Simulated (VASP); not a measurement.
Runs of VASP 6.6.1 on TePb. The structure is that of space group Fm-3m (No. 225), or close to it. The cells are those of the table. 

```csv
level,cell,k mesh,cutoff (eV),gap on the mesh (eV),pressure (GPa)
r2SCAN,"a = 4.639 Å, angles 60.0°, 2 atoms",6 × 6 × 6,550,1.12,-0.5
r2SCAN,"a = 4.645 Å, angles 60.0°, 2 atoms",6 × 6 × 6,550,1.12,-0.6
r2SCAN,"a = 4.621 Å, angles 60.0°, 2 atoms",6 × 6 × 6,550,(c),0.0
r2SCAN,"a = 4.290 Å, angles 60.0°, 2 atoms",10 × 10 × 10,550,0.46,15.4
r2SCAN,"a = 4.428 Å, angles 60.0°, 2 atoms",6 × 6 × 6,550,0.78,7.2
r2SCAN,"a = 4.682 Å, angles 60.0°, 2 atoms",6 × 6 × 6,550,(d),-1.5
PBE,"a = 4.591 Å, angles 60.0°, 2 atoms",6 × 6 × 6,500,(a),(b)
r2SCAN,"a = 4.495 Å, angles 60.0°, 2 atoms",6 × 6 × 6,550,0.90,4.3
```

Alike in all rows: task single point; potentials or basis VASP PAW PBE potentials, release 64 (Te, Pb_d); no spin polarisation; smearing gaussian 0.05 eV.

**Question.** Fill in the values left out.

**Answer.** (a) 0.76; (b) 1.4; (c) 1.09; (d) 1.17.

Caveats: spin-orbit coupling is left out, which moves the levels of the heavy elements; the PAW data sets were made with another functional, which shifts forces and pressure a little (at least some runs); the cell stands under pressure (at least some runs).

A k mesh can miss the band edges, and the runs leave out spin-orbit coupling on Pb, Te.

Wall-clock times with 2 atoms in the input: PBE single point, 20 s; r2SCAN single point (7 runs), 61 s to 2.4 min each. They ran on one MPI rank of Intel Xeon (Emerald Rapids) or Intel Xeon 8481C. Launch command: `mpirun -np 1 vasp_std > vasp.out`. This isn't a like-for-like benchmark. The hosts were shared with other jobs.
